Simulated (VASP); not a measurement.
# GaP in VASP: notebook

The runs below take GaP through single point, with PBE+D3(BJ).

All numbers are computed with VASP 6.6.1; they aren't measurements. Logs are shortened: lines on timing, memory, paths and dates and some standing lists are left out, and cuts for length are marked.

## (1) The cell of the first run

The cell holds a slab with vacuum, 4 atoms: a = 3.881 Å, b = 3.881 Å, c = 18.291 Å, α = 90.00°, β = 90.00°, γ = 120.00°.

## (2) Single point, PBE+D3(BJ) (layers slid over each other)

Input file INCAR:

```
SYSTEM = GaP
PREC     = Accurate       ! precision mode
ENCUT    = 400            ! plane-wave cutoff, eV
EDIFF    = 1E-6           ! SCF threshold, eV
ISMEAR   = 0              ! smearing method
SIGMA    = 0.05           ! smearing width, eV
LREAL    = .FALSE.        ! projectors in reciprocal space
LASPH    = .TRUE.         ! aspherical terms in the spheres
NELM     = 120            ! most SCF steps
ALGO     = Normal         ! electronic algorithm
ISIF     = 2              ! what is computed and relaxed
LWAVE    = .FALSE.        ! write WAVECAR
LCHARG   = .FALSE.        ! write CHGCAR
LDIPOL   = .TRUE.       
IDIPOL   = 3            
DIPOL    = 0.5 0.5 0.359
GGA      = PE             ! functional
IVDW     = 12             ! dispersion correction
NBANDS   = 26             ! bands
GGA_COMPAT= .FALSE.      
NELMDL   = -8
```

Input file KPOINTS:

```
Automatic mesh
0
G
  9 9 1
  0 0 0
```

Input file POSCAR:

```
GaP
1.0
    3.8810980839      0.0000000000      0.0000000000
   -1.9405490420      3.3611295353      0.0000000000
    0.0000000000      0.0000000000     18.2908070583
Ga P
2 2
Direct
    0.3333333333      0.6666666667      0.2676428390
    0.2222222222      0.7777777778      0.4729592866
    0.6666666667      0.3333333333      0.2460252293
    0.5555555556      0.4444444444      0.4513416769
```

Potentials or basis: VASP PAW PBE potentials, release 64 (Ga_d, P).

Launch:

```sh
> cat potpaw_PBE.64/Ga_d/POTCAR potpaw_PBE.64/P/POTCAR > POTCAR
> mpirun -np 1 vasp_std > vasp.out
```

OUTCAR:

```text
SYSTEM = GaP
   PREC = Accurate
   ENCUT = 400
   EDIFF = 1E-6
   ISMEAR = 0
   LREAL = .FALSE.
   LASPH = .TRUE.
   NELM = 120
   ISIF = 2
   GGA = PE
   IVDW = 12
   NELMDL = -8
 IVDW          = 12

 ion  position               nearest neighbor table
   1  0.333  0.667  0.268-   3 2.28   3 2.28   3 2.28
   2  0.222  0.778  0.473-   4 2.28   4 2.28   4 2.28
   3  0.667  0.333  0.246-   1 2.28   1 2.28   1 2.28
   4  0.556  0.444  0.451-   2 2.28   2 2.28   2 2.28

  LATTYP: Found a hexagonal cell.
 ALAT       =     3.8810980839
 C/A-ratio  =     4.7127917571

  Lattice vectors:

 A1 = (   3.8810980839,   0.0000000000,   0.0000000000)
 A2 = (  -1.9405490420,   3.3611295353,   0.0000000000)
 A3 = (   0.0000000000,   0.0000000000,  18.2908070583)

Analysis of symmetry for initial positions (statically):
=====================================================================
 Subroutine PRICEL returns:
 Original cell was already a primitive cell.

 Routine SETGRP: Setting up the symmetry group for a
 hexagonal supercell.

 Subroutine GETGRP returns: Found  2 space group operations
 (whereof  2 operations were pure point group operations)
 out of a pool of 24 trial point group operations.

The static configuration has the point symmetry C_1h.

Analysis of symmetry for dynamics (positions and initial velocities):
=====================================================================
 Subroutine PRICEL returns:
 Original cell was already a primitive cell.

 Routine SETGRP: Setting up the symmetry group for a
 hexagonal supercell.

 Subroutine GETGRP returns: Found  2 space group operations
 (whereof  2 operations were pure point group operations)
 out of a pool of 24 trial point group operations.

The dynamic configuration has the point symmetry C_1h.

 Subroutine INISYM returns: Found  2 space group operations
 (whereof  2 operations are pure point group operations),
 and found     1 'primitive' translations

----------------------------------------------------------------------------------------

                                     Primitive cell

  volume of cell :     238.6013

  direct lattice vectors                    reciprocal lattice vectors
     3.881098084  0.000000000  0.000000000     0.257659038  0.148759515  0.000000000
    -1.940549042  3.361129535  0.000000000     0.000000000  0.297519030  0.000000000
     0.000000000  0.000000000 18.290807058     0.000000000  0.000000000  0.054672273

  length of vectors
     3.881098084  3.881098084 18.290807058     0.297519030  0.297519030  0.054672273

  position of ions in fractional coordinates (direct lattice)
     0.333333333  0.666666667  0.267642839
     0.222222222  0.777777778  0.472959287
     0.666666667  0.333333333  0.246025229
     0.555555556  0.444444444  0.451341677

  ion indices of the primitive-cell ions
   primitive index   ion index
                 1           1
                 2           2
                 3           3
                 4           4

----------------------------------------------------------------------------------------

 KPOINTS: Automatic mesh

Automatic generation of k-mesh.
 Grid dimensions read from file:
 generate k-points for:    9    9    1

 Generating k-lattice:

  Cartesian coordinates                     Fractional coordinates (reciprocal lattice)
     0.028628782  0.016528835  0.000000000     0.111111111  0.000000000  0.000000000
     0.000000000  0.033057670  0.000000000     0.000000000  0.111111111  0.000000000
     0.000000000  0.000000000  0.054672273     0.000000000  0.000000000  1.000000000

  Length of vectors
     0.033057670  0.033057670  0.054672273

  Shift w.r.t. Gamma in fractional coordinates (k-lattice)
     0.000000000  0.000000000  0.000000000

 Subroutine IBZKPT returns following result:
 ===========================================

 Found     25 irreducible k-points:

 Following reciprocal coordinates:
            Coordinates               Weight
  0.000000  0.000000  0.000000      1.000000
  0.111111 -0.000000  0.000000      4.000000
 -0.111111  0.111111  0.000000      2.000000
  0.222222 -0.000000  0.000000      4.000000
 -0.222222  0.222222  0.000000      2.000000
  0.333333  0.000000  0.000000      4.000000
[... 16 lines left out ...]
 -0.222222 -0.444444  0.000000      4.000000
  0.444444  0.333333  0.000000      4.000000
   k-points           NKPTS =     25   k-points in BZ     NKDIM =     25   number of bands    NBANDS=     26
   number of dos      NEDOS =    301   number of ions     NIONS =      4
   total plane-waves  NPLWV =  94080
   dimension x,y,z NGX =    28 NGY =   28 NGZ =  120
   dimension x,y,z NGXF=    56 NGYF=   56 NGZF=  240
   ions per type =               2   2
   NGX,Y,Z   is equivalent  to a cutoff of  11.99, 11.99, 10.91 a.u.
   NGXF,Y,Z  is equivalent  to a cutoff of  23.99, 23.99, 21.81 a.u.
 SYSTEM =  GaP
   PREC   = accura    normal or accurate (medium, high low for compatibility)
   ISTART =      0    job   : 0-new  1-cont  2-samecut
   ICHARG =      2    charge: 1-file 2-atom 10-const
   ISPIN  =      1    spin polarized calculation?
   LNONCOLLINEAR =      F non collinear calculations
   LSORBIT =      F    spin-orbit coupling
   LASPH  =      T    aspherical Exc in radial PAW
   ENCUT  =  400.0 eV  29.40 Ry    5.42 a.u.   6.33  6.33 29.83*2*pi/ulx,y,z
   NELM   =    120;   NELMIN=  2; NELMDL= -8     # of ELM steps
   EDIFF  = 0.1E-05   stopping-criterion for ELM
   LREAL  =      F    real-space projection
[... 7 lines left out ...]
   TEBEG  =    0.0;   TEEND  =   0.0 temperature during run
   PSTRESS=    0.0 pullay stress
   NELECT =      36.0000    total number of electrons
   NUPDOWN=      -1.0000    fix difference up-down
   EMIN   =  10.00;   EMAX   =-10.00  energy-range for DOS
   EFERMI =   0.00;   METHOD = LEGACY
   ISMEAR =     0;   SIGMA  =   0.05  broadening in eV -4-tet -1-fermi 0-gaus
   EFERMI_NEDOS =   21; number of points for ismear=-14 and -15
   IALGO  =     38    algorithm
   IMIX   =      4    mixing-type and parameters
     AMIX     =   0.40;   BMIX     =  1.00
     AMIX_MAG =   1.60;   BMIX_MAG =  1.00
  volume/ion in A,a.u.               =      59.65       402.54
  Fermi-wavevector in a.u.,A,eV,Ry     =   0.871535  1.646962 10.334618  0.759573
  Thomas-Fermi vector in A             =   1.990656
   LORBIT       =      0    0 simple, 1 ext, 2 COOP (PROOUT), +10 PAW based schemes
   GGA     = PE    functional components
   LHFCALC =     F    Hartree Fock is set to
   AEXX    =    0.0000 exact exchange contribution
   IVDW    =    12    specifies the selected vdW correction
   LEPSILON=     F    determine dielectric tensor
   LRPA    =     F    only Hartree local field effects (RPA)
 non-spin polarized calculation
 Gauss-broadening in eV      SIGMA  =   0.05
  energy-cutoff  :      400.00
  volume of cell :      238.60
 maximum number of plane-waves:      4367
 NGX is ok and might be reduce to    28
   NGX = 13   NGY = 13   NGZ = 59

 number of electron      35.9999990 magnetization

 dipolmoment           0.000000      0.000000     -0.112063 electrons x Angstroem

 Free energy of the ion-electron system (eV)
  ---------------------------------------------------
  ext. energy  EPLUGINS =         0.00000000
  ---------------------------------------------------
  free energy    TOTEN  =       -16.41496622 eV

  energy without entropy =      -16.41496622  energy(sigma->0) =      -16.41496622

 E-fermi :  -1.3403     XC(G=0):  -4.2055

 val. band max:       -1.5531352624   @ k =   0.3333   0.3333   0.0000
 cond. band min:      -0.8018400002   @ k =   0.0000   0.0000   0.0000
 fundamental gap:      0.7512952622
 Fermi energy:        -1.3402715589

 k-point     1 :       0.0000    0.0000    0.0000
  band No.  band energies     occupation
      1     -17.0606      2.00000
      2     -16.9320      2.00000
      3     -16.9281      2.00000
      4     -16.8713      2.00000
      5     -16.8642      2.00000
      6     -16.2778      2.00000
[... 18 lines left out ...]
     25       3.1068      0.00000
     26       3.1539      0.00000

 k-point     2 :       0.1111   -0.0000    0.0000
  band No.  band energies     occupation
      1     -17.0540      2.00000
      2     -16.9331      2.00000
      3     -16.9262      2.00000
      4     -16.8726      2.00000
      5     -16.8630      2.00000
      6     -16.2712      2.00000
[... 18 lines left out ...]
     25       3.1676      0.00000
     26       3.3749      0.00000

 k-point     3 :      -0.1111    0.1111    0.0000
  band No.  band energies     occupation
      1     -17.0545      2.00000
      2     -16.9350      2.00000
      3     -16.9238      2.00000
      4     -16.8695      2.00000
      5     -16.8662      2.00000
      6     -16.2710      2.00000
[... 18 lines left out ...]
     25       3.2182      0.00000
     26       3.3205      0.00000

 k-point     4 :       0.2222   -0.0000    0.0000
  band No.  band energies     occupation
      1     -17.0400      2.00000
      2     -16.9398      2.00000
      3     -16.9174      2.00000
      4     -16.8768      2.00000
      5     -16.8574      2.00000
      6     -16.2569      2.00000
[... 18 lines left out ...]
     25       3.9569      0.00000
     26       4.0767      0.00000

 k-point     5 :      -0.2222    0.2222    0.0000
  band No.  band energies     occupation
      1     -17.0421      2.00000
      2     -16.9404      2.00000
      3     -16.9149      2.00000
      4     -16.8711      2.00000
      5     -16.8630      2.00000
      6     -16.2564      2.00000
[... 18 lines left out ...]
     25       3.9712      0.00000
     26       4.0567      0.00000

 k-point     6 :       0.3333    0.0000    0.0000
  band No.  band energies     occupation
      1     -17.0303      2.00000
      2     -16.9434      2.00000
      3     -16.9103      2.00000
      4     -16.8815      2.00000
      5     -16.8470      2.00000
      6     -16.2465      2.00000
[... 427 lines left out ...]
 k-point    21 :      -0.2222    0.4444    0.0000
  band No.  band energies     occupation
      1     -17.0198      2.00000
      2     -16.9490      2.00000
      3     -16.9092      2.00000
      4     -16.8780      2.00000
      5     -16.8496      2.00000
      6     -16.2323      2.00000
[... 18 lines left out ...]
     25       4.0367      0.00000
     26       4.4223      0.00000

 k-point    22 :       0.3333    0.2222    0.0000
  band No.  band energies     occupation
      1     -17.0090      2.00000
      2     -16.9511      2.00000
      3     -16.9107      2.00000
      4     -16.8814      2.00000
      5     -16.8449      2.00000
      6     -16.2235      2.00000
[... 18 lines left out ...]
     25       5.0049      0.00000
     26       5.2600      0.00000

 k-point    23 :      -0.2222   -0.4444    0.0000
  band No.  band energies     occupation
      1     -17.0102      2.00000
      2     -16.9511      2.00000
      3     -16.9099      2.00000
      4     -16.8799      2.00000
      5     -16.8461      2.00000
      6     -16.2232      2.00000
[... 18 lines left out ...]
     25       4.9987      0.00000
     26       5.3223      0.00000

 k-point    24 :       0.4444    0.3333    0.0000
  band No.  band energies     occupation
      1     -17.0128      2.00000
      2     -16.9493      2.00000
      3     -16.9094      2.00000
      4     -16.8778      2.00000
      5     -16.8480      2.00000
      6     -16.2225      2.00000
[... 18 lines left out ...]
     25       4.8117      0.00000
     26       5.3943      0.00000

 [... further k-points ...]

------------------------ aborting loop because EDIFF is reached ----------------------------------------

 vacuum level on the upper side and lower side of the slab       (xc-potential included)        -0.769         0.680

 Edisp (eV)   -0.74844

 E8    (eV) :    -0.3286

  FORCE on cell =-STRESS in cart. coord.  units (eV):
  Direction    XX          YY          ZZ          XY          YZ          ZX
  --------------------------------------------------------------------------------------
  -------------------------------------------------------------------------------------
  Total      -0.35738    -0.37641     0.50616    -0.01648     0.35463    -0.61424
  in kB      -2.39973    -2.52752     3.39877    -0.11067     2.38129    -4.12452
  external pressure =       -0.51 kB  Pullay stress =        0.00 kB

 VOLUME and BASIS-vectors are now :
 -----------------------------------------------------------------------------
  energy-cutoff  :      400.00
  volume of cell :      238.60
      direct lattice vectors                 reciprocal lattice vectors
     3.881098084  0.000000000  0.000000000     0.257659038  0.148759515  0.000000000
    -1.940549042  3.361129535  0.000000000     0.000000000  0.297519030  0.000000000
     0.000000000  0.000000000 18.290807058     0.000000000  0.000000000  0.054672273

 POSITION                                       TOTAL-FORCE (eV/Angst)
 -----------------------------------------------------------------------------------
     -0.00000      2.24075      4.89540        -0.011090      0.006403      0.020794
     -0.64685      2.61421      8.65081         0.073491     -0.042430      0.117748
      1.94055      1.12038      4.50000         0.180994     -0.104497     -0.172577
      1.29370      1.49384      8.25540        -0.243396      0.140525      0.034035
 -----------------------------------------------------------------------------------
    total drift:                                0.000380     -0.000220     -0.000796

  FREE ENERGIE OF THE ION-ELECTRON SYSTEM (eV)
  ---------------------------------------------------
  free  energy   TOTEN  =       -17.1634080942 eV

  energy  without entropy=      -17.1634080942  energy(sigma->0) =      -17.16340809

 vacuum level on the upper side and lower side of the slab         2.506         4.060
```

Run time: 3.1 min. Hardware: 1 thread of Intel Xeon 8481C, shared host; peak memory 0.35 GiB.

What came out:

- Free energy: -17.1634 eV
- Largest force: 0.283 eV/Å
- Band gap on the k mesh: 0.75 eV (least direct gap 0.84 eV)
- Dispersion energy per atom: -0.187 eV

Forces in eV/Å, atoms in the order of the input:
```
Ga  -0.011  0.006  0.021
Ga   0.073 -0.042  0.118
P    0.181 -0.104 -0.173
P   -0.243  0.141  0.034
```

Caveat: the cell differs from its parent crystal (layers slid over each other); semilocal functionals underestimate gaps, and a narrow one can read as zero.

## (3) Single point, PBE+D3(BJ) (layers slid over each other)

Input file INCAR:

```
PREC = Accurate
ENCUT = 400
EDIFF = 1E-6
ISMEAR = 0
SIGMA = 0.05
LREAL = False
LASPH = True
NELM = 120
ALGO = Normal
ISIF = 2
LWAVE = False
LCHARG = False
LDIPOL = True
IDIPOL = 3
DIPOL = 0.5 0.5 0.374
GGA = PE
IVDW = 12
NBANDS = 26
GGA_COMPAT = False
NELMDL = -8
```

Input file KPOINTS:

```
Automatic mesh
0
Gamma
  9 9 1
```

Input file POSCAR:

```
GaP
1.0
    3.8810980839      0.0000000000      0.0000000000
   -1.9405490420      3.3611295353      0.0000000000
    0.0000000000      0.0000000000     18.2908070583
Ga P
2 2
Direct
    0.3333333333      0.6666666667      0.2676428390
    0.2222222222      0.7777777778      0.5013888687
    0.6666666667      0.3333333333      0.2460252293
    0.5555555556      0.4444444444      0.4797712589
```

Potentials or basis: VASP PAW PBE potentials, release 64 (Ga_d, P).

Launch:

```sh
> cat potpaw_PBE.64/Ga_d/POTCAR potpaw_PBE.64/P/POTCAR > POTCAR
> mpirun -np 1 vasp_std > vasp.out
```

Run time: 3.3 min. Hardware: 1 thread of Intel Xeon 8481C, shared host; peak memory 0.35 GiB.

The run converged. Its results:

```yaml
Free_energy: -17.1844 eV
Largest_force: 0.091 eV/Å
Band_gap_on_the_k_mesh: 0.88 eV (least direct gap 1.14 eV)
Dispersion_energy_per_atom: -0.171 eV
```

Forces on the atoms (eV/Å):
```
Ga   0.000  0.000  0.053
Ga   0.019 -0.011  0.008
P    0.051 -0.029 -0.019
P   -0.070  0.040 -0.043
```

Levels at points of the mesh, in eV from the valence-band top:
| k point | band 16 | band 17 | band 18 | band 19 | band 20 | band 21 |
| --- | --- | --- | --- | --- | --- | --- |
| (0.00, 0.00, 0.00) | -1.31 | -0.49 | -0.49 | 0.88 | 1.72 | 2.95 |

Caveat: the cell differs from its parent crystal (layers slid over each other).
